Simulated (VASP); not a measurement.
# Sn5As (R-3m) in VASP: single point with PBE

Aim: the single point of Sn5As with PBE.

All numbers are computed with VASP 6.6.1; they aren't measurements. Logs are shortened: lines on timing, memory, paths and dates and some standing lists are left out, and cuts for length are marked.

## Step 1: The cell of the first run

It takes space group R-3m (No. 166, trigonal). The conventional cell has a = 6.213 Å, b = 6.213 Å, c = 16.749 Å, α = 90.00°, β = 90.00°, γ = 120.00°. Within 4.3 Å of Sn (site symmetry 2/m) lie 10 Sn at 3.11 to 4.24 Å and 2 As at 3.11 Å. Sn (site symmetry 3m) has 1 As at 2.88 Å and 6 Sn at 3.24 to 3.59 Å within 3.8 Å. As (site symmetry -3m) has 8 Sn at 2.88 to 3.11 Å within 3.8 Å.

The cell was generated, and may not be a known phase.

## Step 2: Single point, PBE

File INCAR:

```
ALGO = Normal
EDIFF = 1E-6
ENCUT = 500
GGA = PE
GGA_COMPAT = False
ISIF = 2
ISMEAR = 0
LASPH = True
LCHARG = True
LELF = True
LREAL = False
LVHAR = True
LWAVE = False
NBANDS = 46
NELM = 120
PREC = Accurate
SIGMA = 0.2
```

File KPOINTS:

```
k-points
0
Gamma
  3 3 3
```

File POSCAR:

```
Sn5As
1.0
    3.1065887794      1.7935898661      5.5828944629
   -3.1065887794      1.7935898661      5.5828944629
    0.0000000000     -3.5871797380      5.5828944611
Sn As
5 1
Direct
    0.0000000000      0.0000000000      0.5000000000
    0.5000000000      0.0000000000      0.0000000000
    0.0000000000      0.5000000000      0.0000000000
    0.3280772430      0.3280772430      0.3280772430
    0.6719227570      0.6719227570      0.6719227570
    0.5000000000      0.5000000000      0.5000000000
```

Potentials or basis: VASP PAW PBE potentials, release 64 (Sn_d, As).

Launch:

```console
cat potpaw_PBE.64/Sn_d/POTCAR potpaw_PBE.64/As/POTCAR > POTCAR
mpirun -np 1 vasp_std > vasp.out
```

OUTCAR:

```text
EDIFF = 1E-6
   ENCUT = 500
   GGA = PE
   ISIF = 2
   ISMEAR = 0
   LASPH = True
   LREAL = False
   NELM = 120
   PREC = Accurate

 ion  position               nearest neighbor table
   1  0.000  0.000  0.500-   2 3.11   3 3.11   3 3.11   2 3.11   6 3.11   6 3.11   4 3.24   5 3.24

   2  0.500  0.000  0.000-   1 3.11   6 3.11   6 3.11   1 3.11   3 3.11   3 3.11   4 3.24   5 3.24

   3  0.000  0.500  0.000-   1 3.11   6 3.11   1 3.11   6 3.11   2 3.11   2 3.11   4 3.24   5 3.24

   4  0.328  0.328  0.328-   6 2.88   1 3.24   3 3.24   2 3.24   5 3.59   5 3.59   5 3.59
   5  0.672  0.672  0.672-   6 2.88   1 3.24   3 3.24   2 3.24   4 3.59   4 3.59   4 3.59
   6  0.500  0.500  0.500-   4 2.88   5 2.88   2 3.11   3 3.11   2 3.11   3 3.11   1 3.11   1 3.11

  LATTYP: Found a trigonal (rhomboedric) cell.
 ALAT       =     6.6360055030
 COS(alpha) =     0.5616872951

  Lattice vectors:

 A1 = (   3.1065887794,   1.7935898661,   5.5828944629)
 A2 = (  -3.1065887794,   1.7935898661,   5.5828944629)
 A3 = (   0.0000000000,  -3.5871797380,   5.5828944611)

Analysis of symmetry for initial positions (statically):
=====================================================================
 Subroutine PRICEL returns:
 Original cell was already a primitive cell.

 Routine SETGRP: Setting up the symmetry group for a
 trigonal (rhombohedral) supercell.

 Subroutine GETGRP returns: Found 12 space group operations
 (whereof 12 operations were pure point group operations)
 out of a pool of 12 trial point group operations.

The static configuration has the point symmetry D_3d.

Analysis of symmetry for dynamics (positions and initial velocities):
=====================================================================
 Subroutine PRICEL returns:
 Original cell was already a primitive cell.

 Routine SETGRP: Setting up the symmetry group for a
 trigonal (rhombohedral) supercell.

 Subroutine GETGRP returns: Found 12 space group operations
 (whereof 12 operations were pure point group operations)
 out of a pool of 12 trial point group operations.

The dynamic configuration has the point symmetry D_3d.

 Subroutine INISYM returns: Found 12 space group operations
 (whereof 12 operations are pure point group operations),
 and found     1 'primitive' translations

----------------------------------------------------------------------------------------

                                     Primitive cell

  volume of cell :     186.6455

  direct lattice vectors                    reciprocal lattice vectors
     3.106588779  1.793589866  5.582894463     0.160948241  0.092923510  0.059706186
    -3.106588779  1.793589866  5.582894463    -0.160948241  0.092923510  0.059706186
     0.000000000 -3.587179738  5.582894461     0.000000000 -0.185847021  0.059706186

  length of vectors
     6.636005503  6.636005503  6.636005503     0.195202315  0.195202315  0.195202315

  position of ions in fractional coordinates (direct lattice)
     0.000000000  0.000000000  0.500000000
     0.500000000  0.000000000  0.000000000
     0.000000000  0.500000000  0.000000000
     0.328077243  0.328077243  0.328077243
     0.671922757  0.671922757  0.671922757
     0.500000000  0.500000000  0.500000000

  ion indices of the primitive-cell ions
   primitive index   ion index
                 1           1
                 2           2
                 3           3
                 4           4
                 5           5
                 6           6

----------------------------------------------------------------------------------------

 KPOINTS: k-points

Automatic generation of k-mesh.
 Grid dimensions read from file:
 generate k-points for:    3    3    3

 Generating k-lattice:

  Cartesian coordinates                     Fractional coordinates (reciprocal lattice)
     0.053649414  0.030974503  0.019902062     0.333333333  0.000000000 -0.000000000
    -0.053649414  0.030974503  0.019902062     0.000000000  0.333333333 -0.000000000
     0.000000000 -0.061949007  0.019902062    -0.000000000 -0.000000000  0.333333333

  Length of vectors
     0.065067438  0.065067438  0.065067438

  Shift w.r.t. Gamma in fractional coordinates (k-lattice)
     0.000000000  0.000000000  0.000000000

 Subroutine IBZKPT returns following result:
 ===========================================

 Found      6 irreducible k-points:

 Following reciprocal coordinates:
            Coordinates               Weight
  0.000000  0.000000  0.000000      1.000000
  0.333333 -0.000000  0.000000      6.000000
  0.333333  0.333333  0.000000      6.000000
 -0.333333  0.333333  0.000000      6.000000
  0.333333  0.333333  0.333333      2.000000
 -0.333333  0.333333  0.333333      6.000000
   k-points           NKPTS =      6   k-points in BZ     NKDIM =      6   number of bands    NBANDS=     46
   number of dos      NEDOS =    301   number of ions     NIONS =      6
   total plane-waves  NPLWV = 110592
   dimension x,y,z NGX =    48 NGY =   48 NGZ =   48
   dimension x,y,z NGXF=    96 NGYF=   96 NGZF=   96
   ions per type =               5   1
   NGX,Y,Z   is equivalent  to a cutoff of  12.03, 12.03, 12.03 a.u.
   NGXF,Y,Z  is equivalent  to a cutoff of  24.05, 24.05, 24.05 a.u.
 SYSTEM =  unknown system
   PREC   = accura    normal or accurate (medium, high low for compatibility)
   ISTART =      0    job   : 0-new  1-cont  2-samecut
   ICHARG =      2    charge: 1-file 2-atom 10-const
   ISPIN  =      1    spin polarized calculation?
   LNONCOLLINEAR =      F non collinear calculations
   LSORBIT =      F    spin-orbit coupling
   LASPH  =      T    aspherical Exc in radial PAW
   ENCUT  =  500.0 eV  36.75 Ry    6.06 a.u.  12.10 12.10 12.10*2*pi/ulx,y,z
   NELM   =    120;   NELMIN=  2; NELMDL= -5     # of ELM steps
   EDIFF  = 0.1E-05   stopping-criterion for ELM
   LREAL  =      F    real-space projection
   EDIFFG = 0.1E-04   stopping-criterion for IOM
   NSW    =      0    number of steps for IOM
   IBRION =     -1    ionic relax: 0-MD 1-quasi-New 2-CG
   NFREE  =      0    steps in history (QN), initial steepest desc. (CG)
   ISIF   =      2    stress and relaxation
   ISYM   =      2    0-nonsym 1-usesym 2-fastsym
   POTIM  = 0.5000    time-step for ionic-motion
   TEBEG  =    0.0;   TEEND  =   0.0 temperature during run
   PSTRESS=    0.0 pullay stress
   NELECT =      75.0000    total number of electrons
   NUPDOWN=      -1.0000    fix difference up-down
   EMIN   =  10.00;   EMAX   =-10.00  energy-range for DOS
   EFERMI =   0.00;   METHOD = LEGACY
   ISMEAR =     0;   SIGMA  =   0.20  broadening in eV -4-tet -1-fermi 0-gaus
   EFERMI_NEDOS =   21; number of points for ismear=-14 and -15
   IALGO  =     38    algorithm
   IMIX   =      4    mixing-type and parameters
     AMIX     =   0.40;   BMIX     =  1.00
     AMIX_MAG =   1.60;   BMIX_MAG =  1.00
  volume/ion in A,a.u.               =      31.11       209.92
  Fermi-wavevector in a.u.,A,eV,Ry     =   1.208062  2.282907 19.856546  1.459415
  Thomas-Fermi vector in A             =   2.343681
   LORBIT       =      0    0 simple, 1 ext, 2 COOP (PROOUT), +10 PAW based schemes
   GGA     = PE    functional components
   LHFCALC =     F    Hartree Fock is set to
   AEXX    =    0.0000 exact exchange contribution
   IVDW    =     0    specifies the selected vdW correction
   LEPSILON=     F    determine dielectric tensor
   LRPA    =     F    only Hartree local field effects (RPA)
 non-spin polarized calculation
 Gauss-broadening in eV      SIGMA  =   0.20
  energy-cutoff  :      500.00
  volume of cell :      186.65
 maximum number of plane-waves:      4754
   NGX = 25   NGY = 25   NGZ = 25

 number of electron      75.0000006 magnetization

 Free energy of the ion-electron system (eV)
  ---------------------------------------------------
  ext. energy  EPLUGINS =         0.00000000
  ---------------------------------------------------
  free energy    TOTEN  =       -22.54226998 eV

  energy without entropy =      -22.48647521  energy(sigma->0) =      -22.51437259

 E-fermi :   5.9166     XC(G=0):  -9.3437

 val. band max:        5.9083127857   @ k =  -0.3333   0.3333   0.3333
 cond. band min:       6.0645278405   @ k =  -0.3333   0.3333   0.0000
 fundamental gap:      0.1562150548
 Fermi energy:         5.9166021744

 k-point     1 :       0.0000    0.0000    0.0000
  band No.  band energies     occupation
      1     -16.0730      2.00000
      2     -16.0531      2.00000
      3     -16.0531      2.00000
      4     -15.9277      2.00000
      5     -15.9057      2.00000
      6     -15.8795      2.00000
[... 38 lines left out ...]
     45      10.7944      0.00000
     46      10.7946      0.00000

 k-point     2 :       0.3333   -0.0000    0.0000
  band No.  band energies     occupation
      1     -16.0510      2.00000
      2     -16.0038      2.00000
      3     -15.9751      2.00000
      4     -15.9052      2.00000
      5     -15.8858      2.00000
      6     -15.8834      2.00000
[... 38 lines left out ...]
     45      10.1908      0.00000
     46      10.2276      0.00000

 k-point     3 :       0.3333    0.3333    0.0000
  band No.  band energies     occupation
      1     -16.0510      2.00000
      2     -16.0041      2.00000
      3     -15.9751      2.00000
      4     -15.9046      2.00000
      5     -15.8858      2.00000
      6     -15.8838      2.00000
[... 38 lines left out ...]
     45       9.9678      0.00000
     46      10.2096      0.00000

 k-point     4 :      -0.3333    0.3333    0.0000
  band No.  band energies     occupation
      1     -16.0144      2.00000
      2     -15.9534      2.00000
      3     -15.9533      2.00000
      4     -15.9019      2.00000
      5     -15.9015      2.00000
      6     -15.8734      2.00000
[... 38 lines left out ...]
     45       9.1810      0.00000
     46       9.6338      0.00000

 k-point     5 :       0.3333    0.3333    0.3333
  band No.  band energies     occupation
      1     -16.0739      2.00000
      2     -16.0531      2.00000
      3     -16.0531      2.00000
      4     -15.9275      2.00000
      5     -15.9064      2.00000
      6     -15.8819      2.00000
[... 38 lines left out ...]
     45       9.0158      0.00000
     46       9.6957      0.00000

 k-point     6 :      -0.3333    0.3333    0.3333
  band No.  band energies     occupation
      1     -16.0511      2.00000
      2     -16.0046      2.00000
      3     -15.9751      2.00000
      4     -15.9052      2.00000
      5     -15.8858      2.00000
      6     -15.8837      2.00000
[... 38 lines left out ...]
     45       9.1689      0.00000
     46      10.0670      0.00000

------------------------ aborting loop because EDIFF is reached ----------------------------------------

  FORCE on cell =-STRESS in cart. coord.  units (eV):
  Direction    XX          YY          ZZ          XY          YZ          ZX
  --------------------------------------------------------------------------------------
  -------------------------------------------------------------------------------------
  Total        0.0241269      0.0241269      0.0777658      0.0000000     -0.0000000      0.0000000
  in kB        0.2071067      0.2071067      0.6675465      0.0000000     -0.0000000      0.0000000
  external PRESSURE =       0.3605866 kB  Pullay stress =       0.0000000 kB

 VOLUME and BASIS-vectors are now :
 -----------------------------------------------------------------------------
  energy-cutoff  :      500.00
  volume of cell :      186.65
      direct lattice vectors                 reciprocal lattice vectors
     3.106588779  1.793589866  5.582894463     0.160948241  0.092923510  0.059706186
    -3.106588779  1.793589866  5.582894463    -0.160948241  0.092923510  0.059706186
     0.000000000 -3.587179738  5.582894461     0.000000000 -0.185847021  0.059706186

 POSITION                                       TOTAL-FORCE (eV/Angst)
 -----------------------------------------------------------------------------------
      0.00000     -1.79359      2.79145         0.000000      0.000000      0.000000
      1.55329      0.89679      2.79145         0.000000     -0.000000     -0.000000
     -1.55329      0.89679      2.79145        -0.000000     -0.000000     -0.000000
      0.00000     -0.00000      5.49486         0.000000      0.000000     -0.010584
      0.00000     -0.00000     11.25382         0.000000     -0.000000      0.010584
      0.00000     -0.00000      8.37434        -0.000000      0.000000      0.000000
 -----------------------------------------------------------------------------------
    total drift:                                0.000000     -0.000000      0.000000

  FREE ENERGIE OF THE ION-ELECTRON SYSTEM (eV)
  ---------------------------------------------------
  free  energy   TOTEN  =       -22.5422699780 eV

  energy  without entropy=      -22.4864752067  energy(sigma->0) =      -22.51437259
```

Run time: 78 s. Hardware: 1 thread of Intel Xeon 8481C, shared host; peak memory 0.32 GiB.

What came out:

* Free energy: -22.5423 eV
* Pressure: 0.0 GPa
* Largest force: 0.011 eV/Å
* Band gap on the k mesh: zero (an odd number of electrons rules out a gap without spin polarisation)

Forces on the atoms (eV/Å):
```
Sn   0.000  0.000  0.000
Sn   0.000  0.000  0.000
Sn   0.000  0.000  0.000
Sn   0.000  0.000 -0.011
Sn   0.000  0.000  0.011
As   0.000  0.000  0.000
```

Levels at points of the mesh, in eV from the Fermi level:
```csv
k point,band 36,band 37,band 38,band 39,band 40,band 41
"(0.00, 0.00, 0.00)",-0.89,-0.89,-0.43,-0.43,1.58,1.81
```

Caveat: the k points lie up to 0.41 Å⁻¹ apart, too coarse for converged energies and pressures of a metal; spin-orbit coupling is left out, which moves the levels of the heavy elements.

The gap in the log of VASP goes by the Fermi energy; the results here count the filled bands.